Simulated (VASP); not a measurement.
# BeCd2Te3 (P1) in VASP: relaxation of cell and atoms with PBE

Aim: the relaxation of cell and atoms of BeCd2Te3 with PBE.

All numbers are computed with VASP 6.6.1; they aren't measurements. Logs are shortened: lines on timing, memory, paths and dates and some standing lists are left out, and cuts for length are marked.

### Step 1. The cell of the first run

The typed cell holds 12 atoms: a = 7.693 Å, b = 7.678 Å, c = 7.705 Å, α = 62.57°, β = 80.50°, γ = 71.21°.

### Step 2. Relaxation of cell and atoms, PBE

The input, INCAR:

```
PREC = Accurate
ENCUT = 600
EDIFF = 1E-6
ISMEAR = 0
SIGMA = 0.1
LREAL = False
LASPH = True
NELM = 80
ALGO = Normal
ISIF = 3
LWAVE = False
LCHARG = False
GGA = PE
IBRION = 2
NSW = 80
EDIFFG = -0.025
```

The input, KPOINTS:

```
Automatic mesh
0
Gamma
  2 2 2
```

The input, POSCAR:

```
BeCd2Te3
1.0
    2.4493379941     -0.0200849764     -7.2921435370
    7.6764605194      0.1639098004     -0.0308953911
    3.6946137642     -6.7604532338     -0.0822404550
Be Cd Te
2 4 6
Direct
    0.9959777786      0.0858978956      0.8575284587
    0.4949131560      0.9271377873      0.1448153453
    0.9994077484      0.4206212142      0.1680976377
    1.0016086466      0.7583421936      0.4771934667
    0.4956870679      0.5810946633      0.8292742525
    0.4944101217      0.2390248020      0.5175016752
    0.8574542994      0.8296022550      0.1229851641
    0.8910174228      0.1190907213      0.5466739658
    0.9029029561      0.4217896147      0.8259841577
    0.3976165127      0.2314756003      0.1924759589
    0.3332097020      0.9734682997      0.8652205603
    0.3857945879      0.6624549530      0.4522493570
```

Potentials or basis: VASP PAW PBE potentials, release 64 (Be, Cd, Te).

Started as:

```sh
$ cat potpaw_PBE.64/Be/POTCAR potpaw_PBE.64/Cd/POTCAR potpaw_PBE.64/Te/POTCAR > POTCAR
$ mpirun -np 1 vasp_std > vasp.out
```

OUTCAR:

```text
PREC = Accurate
   ENCUT = 600
   EDIFF = 1E-6
   ISMEAR = 0
   LREAL = False
   LASPH = True
   NELM = 80
   ISIF = 3
   GGA = PE
   IBRION = 2
   NSW = 80
   EDIFFG = -0.025

 ion  position               nearest neighbor table
   1  0.996  0.086  0.858-   9 2.35  11 2.46   7 2.47   8 2.53
   2  0.495  0.927  0.145-  10 2.39  11 2.49  12 2.54   7 2.64
   3  0.999  0.421  0.168-   7 2.84   9 2.85  10 2.93   8 2.96
   4  0.002  0.758  0.477-  12 2.80   7 2.87   8 2.89   9 2.94
   5  0.496  0.581  0.829-  12 2.89   9 2.97  11 2.99  10 3.05
   6  0.494  0.239  0.518-  10 2.76  11 2.89  12 2.90   8 2.90
   7  0.857  0.830  0.123-   1 2.47   2 2.64   3 2.84   4 2.87
   8  0.891  0.119  0.547-   1 2.53   4 2.89   6 2.90   3 2.96
   9  0.903  0.422  0.826-   1 2.35   3 2.85   4 2.94   5 2.97
  10  0.398  0.231  0.192-   2 2.39   6 2.76   3 2.93   5 3.05
  11  0.333  0.973  0.865-   1 2.46   2 2.49   6 2.89   5 2.99
  12  0.386  0.662  0.452-   2 2.54   4 2.80   5 2.89   6 2.90

  LATTYP: Found a triclinic cell.
 ALAT       =     7.7045870938
 B/A-ratio  =     1.7766665501
 C/A-ratio  =     0.9984350724
 COS(alpha) =     0.0051800397
 COS(beta)  =     0.1650956512
 COS(gamma) =     0.8672650589

  Lattice vectors:

 A1 = (   3.6946137642,  -6.7604532338,  -0.0822404550)
 A2 = (  -0.2872329910, -13.6848162680,  -0.1335855189)
 A3 = (   2.4493379941,  -0.0200849764,  -7.2921435370)

Analysis of symmetry for initial positions (statically):
=====================================================================
 Subroutine PRICEL returns:
 Original cell was already a primitive cell.

 Routine SETGRP: Setting up the symmetry group for a
 triclinic supercell.

 Subroutine GETGRP returns: Found  1 space group operations
 (whereof  1 operations were pure point group operations)
 out of a pool of  2 trial point group operations.

The static configuration has the point symmetry C_1 .

Analysis of symmetry for dynamics (positions and initial velocities):
=====================================================================
 Subroutine PRICEL returns:
 Original cell was already a primitive cell.

 Routine SETGRP: Setting up the symmetry group for a
 triclinic supercell.

 Subroutine GETGRP returns: Found  1 space group operations
 (whereof  1 operations were pure point group operations)
 out of a pool of  2 trial point group operations.

The dynamic configuration has the point symmetry C_1 .

 Subroutine INISYM returns: Found  1 space group operations
 (whereof  1 operations are pure point group operations),
 and found     1 'primitive' translations

----------------------------------------------------------------------------------------

                                     Primitive cell

  volume of cell :     382.2967

  direct lattice vectors                    reciprocal lattice vectors
     2.449337994 -0.020084976 -7.292143537    -0.000581608  0.001352795 -0.137332969
     7.676460519  0.163909800 -0.030895391     0.128948402  0.069946254  0.043119468
     3.694613764 -6.760453234 -0.082240455     0.003128132 -0.146227222  0.001453458

  length of vectors
     7.692529973  7.678272400  7.704587094     0.137340864  0.152903425  0.146267899

  position of ions in fractional coordinates (direct lattice)
     0.995977779  0.085897896  0.857528459
     0.494913156  0.927137787  0.144815345
     0.999407748  0.420621214  0.168097638
     0.001608647  0.758342194  0.477193467
     0.495687068  0.581094663  0.829274252
     0.494410122  0.239024802  0.517501675
     0.857454299  0.829602255  0.122985164
     0.891017423  0.119090721  0.546673966
     0.902902956  0.421789615  0.825984158
     0.397616513  0.231475600  0.192475959
     0.333209702  0.973468300  0.865220560
     0.385794588  0.662454953  0.452249357

  ion indices of the primitive-cell ions
   primitive index   ion index
                 1           1
                 2           2
                 3           3
                 4           4
                 5           5
                 6           6
                 7           7
                 8           8
                 9           9
                10          10
                11          11
                12          12

----------------------------------------------------------------------------------------

 KPOINTS: Automatic mesh

Automatic generation of k-mesh.
 Grid dimensions read from file:
 generate k-points for:    2    2    2

 Generating k-lattice:

  Cartesian coordinates                     Fractional coordinates (reciprocal lattice)
    -0.000290804  0.000676398 -0.068666485     0.500000000  0.000000000  0.000000000
     0.064474201  0.034973127  0.021559734     0.000000000  0.500000000  0.000000000
     0.001564066 -0.073113611  0.000726729     0.000000000 -0.000000000  0.500000000

  Length of vectors
     0.068670432  0.076451712  0.073133949

  Shift w.r.t. Gamma in fractional coordinates (k-lattice)
     0.000000000  0.000000000  0.000000000

 Subroutine IBZKPT returns following result:
 ===========================================

 Found      8 irreducible k-points:

 Following reciprocal coordinates:
            Coordinates               Weight
  0.000000  0.000000  0.000000      1.000000
  0.500000  0.000000  0.000000      1.000000
  0.000000  0.500000  0.000000      1.000000
  0.500000  0.500000 -0.000000      1.000000
  0.000000 -0.000000  0.500000      1.000000
  0.500000 -0.000000  0.500000      1.000000
  0.000000  0.500000  0.500000      1.000000
  0.500000  0.500000  0.500000      1.000000
   k-points           NKPTS =      8   k-points in BZ     NKDIM =      8   number of bands    NBANDS=     52
   number of dos      NEDOS =    301   number of ions     NIONS =     12
   total plane-waves  NPLWV = 262144
   dimension x,y,z NGX =    64 NGY =   64 NGZ =   64
   dimension x,y,z NGXF=   128 NGYF=  128 NGZF=  128
   ions per type =               2   4   6
   NGX,Y,Z   is equivalent  to a cutoff of  13.83, 13.86, 13.81 a.u.
   NGXF,Y,Z  is equivalent  to a cutoff of  27.66, 27.71, 27.62 a.u.
 SYSTEM =  unknown system
   PREC   = accura    normal or accurate (medium, high low for compatibility)
   ISTART =      0    job   : 0-new  1-cont  2-samecut
   ICHARG =      2    charge: 1-file 2-atom 10-const
   ISPIN  =      1    spin polarized calculation?
   LNONCOLLINEAR =      F non collinear calculations
   LSORBIT =      F    spin-orbit coupling
   LASPH  =      T    aspherical Exc in radial PAW
   ENCUT  =  600.0 eV  44.10 Ry    6.64 a.u.  15.36 15.34 15.39*2*pi/ulx,y,z
   NELM   =     80;   NELMIN=  2; NELMDL= -5     # of ELM steps
   EDIFF  = 0.1E-05   stopping-criterion for ELM
   LREAL  =      F    real-space projection
   EDIFFG = -.3E-01   stopping-criterion for IOM
   NSW    =     80    number of steps for IOM
   IBRION =      2    ionic relax: 0-MD 1-quasi-New 2-CG
   NFREE  =      1    steps in history (QN), initial steepest desc. (CG)
   ISIF   =      3    stress and relaxation
   ISYM   =      2    0-nonsym 1-usesym 2-fastsym
   POTIM  = 0.5000    time-step for ionic-motion
   TEBEG  =    0.0;   TEEND  =   0.0 temperature during run
   PSTRESS=    0.0 pullay stress
   NELECT =      88.0000    total number of electrons
   NUPDOWN=      -1.0000    fix difference up-down
   EMIN   =  10.00;   EMAX   =-10.00  energy-range for DOS
   EFERMI =   0.00;   METHOD = LEGACY
   ISMEAR =     0;   SIGMA  =   0.10  broadening in eV -4-tet -1-fermi 0-gaus
   EFERMI_NEDOS =   21; number of points for ismear=-14 and -15
   IALGO  =     38    algorithm
   IMIX   =      4    mixing-type and parameters
     AMIX     =   0.40;   BMIX     =  1.00
     AMIX_MAG =   1.60;   BMIX_MAG =  1.00
  volume/ion in A,a.u.               =      31.86       214.99
  Fermi-wavevector in a.u.,A,eV,Ry     =   1.003311  1.895983 13.696072  1.006633
  Thomas-Fermi vector in A             =   2.135855
   LORBIT       =      0    0 simple, 1 ext, 2 COOP (PROOUT), +10 PAW based schemes
   GGA     = PE    functional components
   LHFCALC =     F    Hartree Fock is set to
   AEXX    =    0.0000 exact exchange contribution
   IVDW    =     0    specifies the selected vdW correction
   LEPSILON=     F    determine dielectric tensor
   LRPA    =     F    only Hartree local field effects (RPA)
 conjugate gradient relaxation of ions
 non-spin polarized calculation
 Gauss-broadening in eV      SIGMA  =   0.10
  energy-cutoff  :      600.00
  volume of cell :      382.30
 maximum number of plane-waves:     12776
 NGX is ok and might be reduce to    64

--------------------------------------- Ionic step        1  -------------------------------------------

 number of electron      88.0000000 magnetization

 Free energy of the ion-electron system (eV)
  ---------------------------------------------------
  ext. energy  EPLUGINS =         0.00000000
  ---------------------------------------------------
  free energy    TOTEN  =       -33.57840808 eV

  energy without entropy =      -33.57840808  energy(sigma->0) =      -33.57840808

------------------------ aborting loop because EDIFF is reached ----------------------------------------

  FORCE on cell =-STRESS in cart. coord.  units (eV):
  Direction    XX          YY          ZZ          XY          YZ          ZX
  --------------------------------------------------------------------------------------
  -------------------------------------------------------------------------------------
  Total        0.1876203     -3.1937278     -2.4891048     -2.4549044      0.1000093      0.9216405
  in kB        0.7863028    -13.3846795    -10.4316560    -10.2883247      0.4191317      3.8625280
  external PRESSURE =      -7.6766776 kB  Pullay stress =       0.0000000 kB
[... 119 lines left out ...]
  FREE ENERGIE OF THE ION-ELECTRON SYSTEM (eV)
  ---------------------------------------------------
  free  energy   TOTEN  =       -33.8698549823 eV

  energy  without entropy=      -33.8698549823  energy(sigma->0) =      -33.86985498

[... ionic steps 4 to 11 ...]

--------------------------------------- Ionic step       12  -------------------------------------------

 number of electron      88.0000001 magnetization

------------------------ aborting loop because EDIFF is reached ----------------------------------------

  FORCE on cell =-STRESS in cart. coord.  units (eV):
  Direction    XX          YY          ZZ          XY          YZ          ZX
  --------------------------------------------------------------------------------------
  -------------------------------------------------------------------------------------
  Total        0.0595456      0.0359424      0.0602111      0.1204825      0.0624021     -0.0732886
  in kB        0.2561174      0.1545954      0.2589798      0.5182188      0.2684036     -0.3152286
  external PRESSURE =       0.2232309 kB  Pullay stress =       0.0000000 kB
[... 77 lines left out ...]
  energy  without entropy=      -33.9555583684  energy(sigma->0) =      -33.95555837

--------------------------------------- Ionic step       14  -------------------------------------------

 number of electron      87.9999999 magnetization

 Free energy of the ion-electron system (eV)
  ---------------------------------------------------
  ext. energy  EPLUGINS =         0.00000000
  ---------------------------------------------------
  free energy    TOTEN  =       -33.95611801 eV

  energy without entropy =      -33.95611801  energy(sigma->0) =      -33.95611801

 E-fermi :   3.2320     XC(G=0):  -8.6065

 val. band max:        2.7537438299   @ k =   0.0000   0.0000   0.0000
 cond. band min:       3.9937388200   @ k =   0.0000   0.0000   0.0000
 fundamental gap:      1.2399949901
 Fermi energy:         3.2320051041

 k-point     1 :       0.0000    0.0000    0.0000
  band No.  band energies     occupation
      1      -8.5323      2.00000
      2      -7.9292      2.00000
      3      -7.7150      2.00000
      4      -7.7113      2.00000
      5      -7.6957      2.00000
      6      -7.6810      2.00000
[... 468 lines left out ...]
  FREE ENERGIE OF THE ION-ELECTRON SYSTEM (eV)
  ---------------------------------------------------
  free  energy   TOTEN  =       -33.9561180062 eV

  energy  without entropy=      -33.9561180062  energy(sigma->0) =      -33.95611801

 reached required accuracy - stopping structural energy minimisation
```

Run time: 50 min. Hardware: 1 thread of Intel Xeon 8259CL, shared host; peak memory 0.74 GiB.

What came out:

```yaml
Free_energy: -33.9561 eV
Relaxed_volume: 31.07 Å³/atom
Relaxed_cell: a = 7.602 Å, b = 7.666 Å, c = 7.748 Å, α = 60.30°, β = 81.23°, γ = 71.89°
Space_group_after_relaxing_to_0.1_Å: Cc (No. 9)
Energy_gained_by_relaxing: 31.5 meV/atom
Ionic_steps: 14
Pressure_after_relaxing: 0.0 GPa
Largest_force_after_relaxing: 0.020 eV/Å
Band_gap_on_the_k_mesh: 1.24 eV
```

Forces on the atoms (eV/Å):
```
Be  -0.005 -0.010  0.012
Be  -0.004  0.007 -0.003
Cd  -0.003 -0.015  0.007
Cd  -0.008  0.006 -0.015
Cd   0.013 -0.005  0.001
Cd  -0.004 -0.007 -0.001
Te   0.002 -0.004  0.016
Te  -0.003  0.000 -0.016
Te  -0.011 -0.006  0.004
Te   0.010  0.006  0.006
Te  -0.005  0.018 -0.006
Te   0.016  0.010 -0.005
```

The path:
| step | energy change (eV) | largest force (eV/Å) | pressure (GPa) | volume (Å³) |
| --- | --- | --- | --- | --- |
| 1 | 0.0000 | 1.0781 | -0.77 | 382.30 |
| 2 | -0.2392 | 0.6667 | -0.09 | 373.85 |
| 3 | -0.2914 | 0.4340 | 0.59 | 367.75 |
| 4 | -0.3521 | 0.1904 | 0.05 | 372.22 |
| 5 | -0.3591 | 0.1598 | -0.19 | 374.41 |
| 6 | -0.3670 | 0.0949 | 0.03 | 372.38 |
| 7 | -0.3680 | 0.0857 | 0.14 | 371.40 |
| 8 | -0.3718 | 0.0620 | 0.02 | 372.47 |
| 9 | -0.3725 | 0.0696 | -0.06 | 373.22 |
| 10 | -0.3743 | 0.0607 | -0.01 | 372.73 |
| 11 | -0.3755 | 0.0514 | 0.09 | 371.84 |
| 12 | -0.3769 | 0.0391 | 0.02 | 372.50 |
| 13 | -0.3772 | 0.0315 | -0.04 | 373.08 |
| 14 | -0.3777 | 0.0197 | -0.01 | 372.78 |

Final structure:
```
Be Cd Te
1.0
     2.39046    0.00581   -7.21609
     7.66601   -0.00475    0.02981
     3.83533   -6.73250    0.02094
Be Cd Te
2 4 6
Direct
  0.99621 0.07995 0.84672
  0.49603 0.92482 0.15361
  0.00056 0.41884 0.17009
  0.99954 0.75781 0.48338
  0.49945 0.58749 0.82864
  0.50034 0.23788 0.51726
  0.84440 0.83005 0.13167
  0.89222 0.11606 0.54088
  0.89250 0.42765 0.82931
  0.39296 0.25484 0.17077
  0.34396 0.96019 0.86888
  0.39184 0.65441 0.45881
```

Caveat: the k points lie up to 0.49 Å⁻¹ apart in the final cell; spin-orbit coupling is left out, which moves the levels of the heavy elements.
